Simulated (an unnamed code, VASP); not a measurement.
**Two plane-wave programs on Rh**

```
Rh
1.0
     2.53184   -1.67335    0.00000
     2.53184    1.67335    0.00000
     0.00000    0.00000    6.82603
Rh
4
Direct
  0.85000 0.15000 0.11700
  0.65000 0.35000 0.61700
  0.15000 0.85000 0.88300
  0.35000 0.65000 0.38300
```

Alike in both runs: task single point; functional PBE; k mesh 6 × 6 × 4; occupations gaussian, width 0.1 eV; no spin polarisation.

|  | VASP | unnamed code |
| --- | --- | --- |
| version | VASP 6.6.1 | unnamed code |
| potentials or method | VASP PAW PBE potentials, release 64 (Rh_pv) | scalar-relativistic, plane waves, PAW |
| plane-wave cutoff (eV) | 520 | 420 |
| valence electrons in the cell | 60 | 68 |

|  | VASP | unnamed code | unnamed code less VASP |
| --- | --- | --- | --- |
| gap on the k mesh at the Fermi level (eV) | none | none | - |
| rms of the force components (eV/Å) | 9.043 | 8.605 | -0.4377 |

Atom by atom the forces differ by 0.438 eV/Å (rms over components). A gap of «none» marks a metal or a gap that the smearing closes. With one functional, cell and mesh, what is left measures potentials, basis and numerics. VASP's potentials hold 60 valence electrons a cell and the unnamed code's 68, so a difference there can come from the potentials and not from the codes.

The k mesh is coarse, so the values compare programs but aren't converged.
